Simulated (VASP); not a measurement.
Crystal: SbP5.

```
Sb P
1.0
     4.96522    0.00000    0.00000
    -2.48261    4.30001    0.00000
     0.00000    0.00000    4.87026
Sb P
1 5
Direct
  0.00000 0.00000 0.00000
  0.50000 0.00000 0.50000
  0.50000 0.50000 0.50000
  0.00000 0.50000 0.50000
  0.33333 0.66667 0.00000
  0.66667 0.33333 0.00000
```

The cell was generated, and may not be a known phase.

```yaml
Program: VASP 6.6.1
Task: relaxation of cell and atoms
Functional: PBE
Potentials_or_basis: VASP PAW PBE potentials, release 64 (Sb, P)
Cutoff: 600 eV
k_mesh: 12 × 12 × 8
Occupations: gaussian, width 0.1 eV
Spin: no spin polarisation
```

At the start: pressure -0.0 GPa; volume 17.33 Å³/atom.

Task: Where does the relaxation end?

Result: Over 9 steps the energy falls by 5.1 meV/atom and the volume is 17.15 Å³/atom (-1.0 %); space group P6/mmm (No. 191, to 0.1 Å) before and after.

Step by step:
```tsv
step	energy change (eV)	largest force (eV/Å)	pressure (GPa)	volume (Å³)
1	0.0000	0.0000	-0.05	103.98
2	-0.0184	0.0000	-0.29	103.90
3	-0.0259	0.0000	-0.48	103.80
4	-0.0272	0.0000	-0.61	103.55
5	-0.0291	0.0000	-0.57	103.69
6	-0.0293	0.0000	-0.59	103.64
7	-0.0293	0.0000	-0.58	103.66
8	-0.0299	0.0000	0.44	102.34
9	-0.0307	0.0000	0.00	102.90
```

Final structure:
```
CELL_PARAMETERS angstrom
5.03645 0.00000 0.00000
-2.51822 4.36169 0.00000
0.00000 0.00000 4.68434
ATOMIC_POSITIONS crystal
Sb 0.00000 0.00000 0.00000
P 0.50000 0.00000 0.50000
P 0.50000 0.50000 0.50000
P 0.00000 0.50000 0.50000
P 0.33333 0.66667 0.00000
P 0.66667 0.33333 0.00000
```

Time and hardware: the PBE cell relaxation behind this (6 atoms in its input) took 9.8 min on one MPI rank of Intel Xeon 6975P-C (Granite Rapids). Launch command: `mpirun -np 1 vasp_std > vasp.out`. The host was shared with other jobs.
